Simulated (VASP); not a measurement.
# AgSb (Fm-3m) in VASP: single point with PBE

Aim: the single point of AgSb with PBE.

All numbers are computed with VASP 6.6.1; they aren't measurements. Logs are shortened: lines on timing, memory, paths and dates and some standing lists are left out, and cuts for length are marked.

### 1 The cell of the first run

The structure is cubic, space group Fm-3m (No. 225). The conventional cell has a = 5.741 Å, b = 5.741 Å, c = 5.741 Å, α = 90.00°, β = 90.00°, γ = 90.00°. Within 3.8 Å of Ag (site symmetry m-3m) lie 6 Sb at 2.87 Å. Sb (site symmetry m-3m) has 6 Ag at 2.87 Å within 3.8 Å.

### 2 Single point, PBE

File POSCAR:

```
AgSb
1.0
    0.0000000000      2.8706560000      2.8706560000
    2.8706560000      0.0000000000      2.8706560000
    2.8706560000      2.8706560000      0.0000000000
Ag Sb
1 1
Direct
    0.0000000000      0.0000000000      0.0000000000
    0.5000000000      0.5000000000      0.5000000000
```

File INCAR.step1:

```
PREC = Accurate
ENCUT = 400
EDIFF = 1E-6
ISMEAR = -1
SIGMA = 0.1
LREAL = F
LASPH = T
NELM = 120
ALGO = Normal
ISIF = 2
LWAVE = F
LCHARG = T
LMAXMIX = 4
GGA = PE
NBANDS = 15
GGA_COMPAT = F
NEDOS = 2001
LORBIT = 11
```

File KPOINTS.step1:

```
Automatic mesh
0
Gamma
  10 10 10
```

File INCAR.step2:

```
PREC = Accurate
ENCUT = 400
EDIFF = 1E-6
ISMEAR = -5
SIGMA = 0.1
LREAL = F
LASPH = T
NELM = 120
ALGO = Normal
ISIF = 2
LWAVE = F
LCHARG = F
LMAXMIX = 4
GGA = PE
LORBIT = 10
NEDOS = 1001
ICHARG = 11
GGA_COMPAT = F
```

File KPOINTS.step2:

```
Automatic mesh
0
Gamma
  15 15 15
```

Potentials or basis: VASP PAW PBE potentials, release 64 (Ag, Sb).

Command:

```bash
> cat potpaw_PBE.64/Ag/POTCAR potpaw_PBE.64/Sb/POTCAR > POTCAR
> cp INCAR.step1 INCAR
> cp KPOINTS.step1 KPOINTS
> mpirun -np 1 vasp_std > vasp.out
> cp INCAR.step2 INCAR
> cp KPOINTS.step2 KPOINTS
> mpirun -np 1 vasp_std > vasp.out
```

OUTCAR:

```text
PREC = Accurate
   ENCUT = 400
   EDIFF = 1E-6
   ISMEAR = -5
   LREAL = F
   LASPH = T
   NELM = 120
   ISIF = 2
   GGA = PE
   LORBIT = 10
   ICHARG = 11

 ion  position               nearest neighbor table
   1  0.000  0.000  0.000-   2 2.87   2 2.87   2 2.87   2 2.87   2 2.87   2 2.87
   2  0.500  0.500  0.500-   1 2.87   1 2.87   1 2.87   1 2.87   1 2.87   1 2.87

  LATTYP: Found a face centered cubic cell.
 ALAT       =     5.7413120000

  Lattice vectors:

 A1 = (   0.0000000000,   2.8706560000,   2.8706560000)
 A2 = (   2.8706560000,   0.0000000000,   2.8706560000)
 A3 = (   2.8706560000,   2.8706560000,   0.0000000000)

Analysis of symmetry for initial positions (statically):
=====================================================================
 Subroutine PRICEL returns:
 Original cell was already a primitive cell.

 Routine SETGRP: Setting up the symmetry group for a
 face centered cubic supercell.

 Subroutine GETGRP returns: Found 48 space group operations
 (whereof 48 operations were pure point group operations)
 out of a pool of 48 trial point group operations.

The static configuration has the point symmetry O_h .

Analysis of symmetry for dynamics (positions and initial velocities):
=====================================================================
 Subroutine PRICEL returns:
 Original cell was already a primitive cell.

 Routine SETGRP: Setting up the symmetry group for a
 face centered cubic supercell.

 Subroutine GETGRP returns: Found 48 space group operations
 (whereof 48 operations were pure point group operations)
 out of a pool of 48 trial point group operations.

The dynamic configuration has the point symmetry O_h .

 Subroutine INISYM returns: Found 48 space group operations
 (whereof 48 operations are pure point group operations),
 and found     1 'primitive' translations

----------------------------------------------------------------------------------------

                                     Primitive cell

  volume of cell :      47.3122

  direct lattice vectors                    reciprocal lattice vectors
     0.000000000  2.870656000  2.870656000    -0.174176216  0.174176216  0.174176216
     2.870656000  0.000000000  2.870656000     0.174176216 -0.174176216  0.174176216
     2.870656000  2.870656000  0.000000000     0.174176216  0.174176216 -0.174176216

  length of vectors
     4.059720648  4.059720648  4.059720648     0.301682056  0.301682056  0.301682056

  position of ions in fractional coordinates (direct lattice)
     0.000000000  0.000000000  0.000000000
     0.500000000  0.500000000  0.500000000

  ion indices of the primitive-cell ions
   primitive index   ion index
                 1           1
                 2           2

----------------------------------------------------------------------------------------

 KPOINTS: Automatic mesh

Automatic generation of k-mesh.
 Grid dimensions read from file:
 generate k-points for:   15   15   15

 Generating k-lattice:

  Cartesian coordinates                     Fractional coordinates (reciprocal lattice)
    -0.011611748  0.011611748  0.011611748     0.066666667  0.000000000  0.000000000
     0.011611748 -0.011611748  0.011611748     0.000000000  0.066666667  0.000000000
     0.011611748  0.011611748 -0.011611748     0.000000000  0.000000000  0.066666667

  Length of vectors
     0.020112137  0.020112137  0.020112137

  Shift w.r.t. Gamma in fractional coordinates (k-lattice)
     0.000000000  0.000000000  0.000000000

 TETIRR: Found    484 inequivalent tetrahedra from    20250

 Subroutine IBZKPT returns following result:
 ===========================================

 Found    120 irreducible k-points:

 Following reciprocal coordinates:
            Coordinates               Weight
  0.000000  0.000000  0.000000      1.000000
  0.066667  0.000000  0.000000      8.000000
  0.133333  0.000000  0.000000      8.000000
  0.200000  0.000000  0.000000      8.000000
  0.266667  0.000000  0.000000      8.000000
  0.333333  0.000000  0.000000      8.000000
[... 16 lines left out ...]
  0.133333  0.133333  0.000000      6.000000
  0.200000  0.133333  0.000000     24.000000
 [... further k-points ...]
   k-points           NKPTS =    120   k-points in BZ     NKDIM =    120   number of bands    NBANDS=     12
   number of dos      NEDOS =   1001   number of ions     NIONS =      2
   total plane-waves  NPLWV =  21952
   dimension x,y,z NGX =    28 NGY =   28 NGZ =   28
   dimension x,y,z NGXF=    56 NGYF=   56 NGZF=   56
   ions per type =               1   1
   NGX,Y,Z   is equivalent  to a cutoff of  11.47, 11.47, 11.47 a.u.
   NGXF,Y,Z  is equivalent  to a cutoff of  22.93, 22.93, 22.93 a.u.
 SYSTEM =  unknown system
   PREC   = accura    normal or accurate (medium, high low for compatibility)
   ISTART =      0    job   : 0-new  1-cont  2-samecut
   ICHARG =     11    charge: 1-file 2-atom 10-const
   ISPIN  =      1    spin polarized calculation?
   LNONCOLLINEAR =      F non collinear calculations
   LSORBIT =      F    spin-orbit coupling
   LASPH  =      T    aspherical Exc in radial PAW
   ENCUT  =  400.0 eV  29.40 Ry    5.42 a.u.   6.62  6.62  6.62*2*pi/ulx,y,z
   NELM   =    120;   NELMIN=  2; NELMDL=  0     # of ELM steps
   EDIFF  = 0.1E-05   stopping-criterion for ELM
   LREAL  =      F    real-space projection
   EDIFFG = 0.1E-04   stopping-criterion for IOM
   NSW    =      0    number of steps for IOM
   IBRION =     -1    ionic relax: 0-MD 1-quasi-New 2-CG
   NFREE  =      0    steps in history (QN), initial steepest desc. (CG)
   ISIF   =      2    stress and relaxation
   ISYM   =      2    0-nonsym 1-usesym 2-fastsym
   POTIM  = 0.5000    time-step for ionic-motion
   TEBEG  =    0.0;   TEEND  =   0.0 temperature during run
   PSTRESS=    0.0 pullay stress
   NELECT =      16.0000    total number of electrons
   NUPDOWN=      -1.0000    fix difference up-down
   EMIN   =  10.00;   EMAX   =-10.00  energy-range for DOS
   EFERMI =   0.00;   METHOD = LEGACY
   ISMEAR =    -5;   SIGMA  =   0.10  broadening in eV -4-tet -1-fermi 0-gaus
   EFERMI_NEDOS =   21; number of points for ismear=-14 and -15
   IALGO  =     38    algorithm
   IMIX   =      4    mixing-type and parameters
     AMIX     =   0.40;   BMIX     =  1.00
     AMIX_MAG =   1.60;   BMIX_MAG =  1.00
  volume/ion in A,a.u.               =      23.66       159.64
  Fermi-wavevector in a.u.,A,eV,Ry     =   1.140575  2.155373 17.699959  1.300910
  Thomas-Fermi vector in A             =   2.277276
   LORBIT       =     10    0 simple, 1 ext, 2 COOP (PROOUT), +10 PAW based schemes
   GGA     = PE    functional components
   LHFCALC =     F    Hartree Fock is set to
   AEXX    =    0.0000 exact exchange contribution
   IVDW    =     0    specifies the selected vdW correction
   LEPSILON=     F    determine dielectric tensor
   LRPA    =     F    only Hartree local field effects (RPA)
 non-spin polarized calculation
 Fermi weights with tetrahedron method with Bloechl corrections
  energy-cutoff  :      400.00
  volume of cell :       47.31
 maximum number of plane-waves:       882

 number of electron      16.0000001 magnetization

 Free energy of the ion-electron system (eV)
  ---------------------------------------------------
  ext. energy  EPLUGINS =         0.00000000
  ---------------------------------------------------
  free energy    TOTEN  =        -6.51696281 eV

  energy without entropy =       -6.51696281  energy(sigma->0) =       -6.51696281

 E-fermi :   7.3956     XC(G=0): -10.5444

 val. band max:        7.4273992969   @ k =   0.1333   0.0667   0.0000
 cond. band min:       7.4457395599   @ k =  -0.2000   0.1333   0.0000
 fundamental gap:      0.0183402630
 Fermi energy:         7.3955542122

 k-point     1 :       0.0000    0.0000    0.0000
  band No.  band energies     occupation
      1      -3.7010      2.00000
      2       2.5645      2.00000
      3       2.5645      2.00000
      4       2.6090      2.00000
      5       2.6090      2.00000
      6       2.6090      2.00000
      7       8.5107      0.00000
      8       8.5107      0.00000
      9       8.5107      0.00000
     10      11.4743      0.00000
     11      15.6271      0.00000
     12      15.8994      0.00000

 k-point     2 :       0.0667    0.0000    0.0000
  band No.  band energies     occupation
      1      -3.6470      2.00000
      2       2.5384      2.00000
      3       2.5384      2.00000
      4       2.5952      2.00000
      5       2.6175      2.00000
      6       2.6175      2.00000
      7       8.0389     -0.14796
      8       8.5581      0.00000
      9       8.5581      0.00000
     10      11.8853      0.00000
     11      15.0122      0.00000
     12      15.8706      0.00000

 k-point     3 :       0.1333    0.0000    0.0000
  band No.  band energies     occupation
      1      -3.4869      2.00000
      2       2.4598      2.00000
      3       2.4598      2.00000
      4       2.5507      2.00000
      5       2.6487      2.00000
      6       2.6487      2.00000
      7       7.0753      1.88193
      8       8.6926      0.00000
      9       8.6926      0.00000
     10      12.5319      0.00000
     11      14.6019      0.00000
     12      15.5082      0.00000
[... 286 lines left out ...]
 k-point    23 :       0.1333    0.1333    0.0000
  band No.  band energies     occupation
      1      -3.4216      2.00000
      2       2.3149      2.00000
      3       2.5621      2.00000
      4       2.5893      2.00000
      5       2.6347      2.00000
      6       2.6347      2.00000
      7       7.6186      0.87372
      8       8.1191      0.00000
      9       8.1191      0.00000
     10      13.1939      0.00000
     11      14.2172      0.00000
     12      14.3023      0.00000

 k-point    24 :       0.2000    0.1333    0.0000
  band No.  band energies     occupation
      1      -3.2385      2.00000
      2       2.1986      2.00000
      3       2.5262      2.00000
      4       2.5428      2.00000
      5       2.6598      2.00000
      6       2.6890      2.00000
      7       6.8614      2.03928
      8       7.9956      0.00000
      9       8.3234      0.00000
     10      12.9877      0.00000
     11      13.9014      0.00000
     12      14.3125      0.00000

 [... further k-points ...]

------------------------ aborting loop because EDIFF is reached ----------------------------------------

  FORCE on cell =-STRESS in cart. coord.  units (eV):
  Direction    XX          YY          ZZ          XY          YZ          ZX
  --------------------------------------------------------------------------------------
  -------------------------------------------------------------------------------------
  Total        0.3687354      0.3687354      0.3687354     -0.0000000      0.0000000     -0.0000000
  in kB       12.4868231     12.4868231     12.4868231     -0.0000000      0.0000000     -0.0000000
  external PRESSURE =      12.4868231 kB  Pullay stress =       0.0000000 kB

 VOLUME and BASIS-vectors are now :
 -----------------------------------------------------------------------------
  energy-cutoff  :      400.00
  volume of cell :       47.31
      direct lattice vectors                 reciprocal lattice vectors
     0.000000000  2.870656000  2.870656000    -0.174176216  0.174176216  0.174176216
     2.870656000  0.000000000  2.870656000     0.174176216 -0.174176216  0.174176216
     2.870656000  2.870656000  0.000000000     0.174176216  0.174176216 -0.174176216

 POSITION                                       TOTAL-FORCE (eV/Angst)
 -----------------------------------------------------------------------------------
      0.00000      0.00000      0.00000        -0.000000      0.000000      0.000000
      2.87066      2.87066      2.87066         0.000000     -0.000000     -0.000000
 -----------------------------------------------------------------------------------
    total drift:                               -0.000000      0.000000      0.000000

  FREE ENERGIE OF THE ION-ELECTRON SYSTEM (eV)
  ---------------------------------------------------
  free  energy   TOTEN  =        -6.5169628058 eV

  energy  without entropy=       -6.5169628058  energy(sigma->0) =       -6.51696281

 total charge

# of ion       s       p       d       tot
------------------------------------------
    1        0.454   0.305   9.128   9.887
    2        1.197   1.133   0.035   2.365
--------------------------------------------------
tot          1.652   1.438   9.163  12.252
```

Wall time 68 s (1 thread of Intel Xeon (Emerald Rapids), shared host); peak memory 0.19 GiB.

What came out:

```yaml
Valence_electrons_inside_the_program's_atomic_spheres: Ag 9.89; Sb 2.37
```

Caveat: spin-orbit coupling is left out, which moves the levels of the heavy elements.
